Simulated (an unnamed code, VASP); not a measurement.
# One calculation of Ta2N, two programs

INCAR

```
PREC = Accurate ; ENCUT = 520
EDIFF = 1E-6 ; ISMEAR = 0
SIGMA = 0.15 ; LREAL = False
LASPH = True ; NELM = 60
ALGO = Normal ; ISIF = 2
LWAVE = False ; LCHARG = False
GGA = CA ; NBANDS = 50
```

Contents of KPOINTS:

```
Automatic mesh
0
Gamma
  9 9 8
```

The input POSCAR:

```
Ta2N
1.0
    5.1945250684      0.0000000000      0.0000000000
   -2.5972625342      4.4985906699      0.0000000000
    0.0000000000      0.0000000000      4.9483045802
Ta N
6 3
Direct
    0.6549760690      0.6549760690      0.7526041962
    0.0000000000      0.3450239310      0.7526041962
    0.3450239310      0.0000000000      0.7526041962
    0.3450239310      0.3450239310      0.2473958038
    0.0000000000      0.6549760690      0.2473958038
    0.6549760690      0.0000000000      0.2473958038
    0.6666666667      0.3333333333      0.5000000000
    0.3333333333      0.6666666667      0.5000000000
    0.0000000000      0.0000000000      0.0000000000
```

Input for the unnamed code:

```yaml
crystal:
  lattice:
    - [5.1945250684, 0.0, 0.0]
    - [-2.5972625342, 4.4985906699, 0.0]
    - [0.0, 0.0, 4.9483045802]
  atoms:
    - { symbol: Ta, position: [0.654976069, 0.654976069, 0.7526041962] }
    - { symbol: Ta, position: [0.0, 0.345023931, 0.7526041962] }
    - { symbol: Ta, position: [0.345023931, 0.0, 0.7526041962] }
    - { symbol: Ta, position: [0.345023931, 0.345023931, 0.2473958038] }
    - { symbol: Ta, position: [0.0, 0.654976069, 0.2473958038] }
    - { symbol: Ta, position: [0.654976069, 0.0, 0.2473958038] }
    - { symbol: "N", position: [0.6666666667, 0.3333333333, 0.5] }
    - { symbol: "N", position: [0.3333333333, 0.6666666667, 0.5] }
    - { symbol: "N", position: [0.0, 0.0, 0.0] }
basis:
  ecutwfc: 520.0
kpoints:
  mp_grid: { grid: [9, 9, 8] }
hamiltonian:
  xc: lda
  pseudopotentials: { kind: paw, paw: { folder: soft_1 } }
scf:
  occupations: { method: gaussian, width: 0.15 }
output:
  forces: true
  stress: true
  eigenvalues: true
```

Alike in both runs: task single point; functional LDA; k mesh 9 × 9 × 8; occupations gaussian, width 0.15 eV; no spin polarisation.

```csv
,VASP,unnamed code
version,VASP 6.6.1,unnamed code
potentials or method,"VASP PAW LDA potentials, release 64 (Ta_pv, N), cutoff 520 eV","scalar-relativistic, plane waves, PAW"
valence electrons in the cell,81,93
```

|  | VASP | unnamed code | unnamed code less VASP |
| --- | --- | --- | --- |
| gap on the k mesh at the Fermi level (eV) | none | none | - |
| pressure (GPa) | 2.4 | 0.8 | -1.60 |
| traceless stress, the component that is largest in VASP (GPa) | -2.81 | -2.82 | -0.007 |
| rms of the force components (eV/Å) | 0.791 | 0.783 | -0.0077 |

LDA's correlation is that of Perdew and Zunger in VASP and of Perdew and Wang (1992) in the unnamed code. Atom by atom the forces differ by 0.012 eV/Å (rms over components). A gap of «none» marks a metal or a gap that the smearing closes. VASP's potentials hold 81 valence electrons a cell and the unnamed code's 93, so a difference there can come from the potentials and not from the codes.

Neither program's run includes spin-orbit coupling.

Run times:

- unnamed code: 8.2 s of wall time on 4 threads of an AMD EPYC 7R43 (Zen 3), started by `dft run input.yaml --threads 4 --pin off --max-ram 8192MiB --backend cpu --events-out ev --progress --plain --runs-dir out`.

Each time is that of a single run on a host shared with other jobs, which can slow it. A time includes anything else that the run computed. The unnamed code was a development build. These times show the scale of the cost.
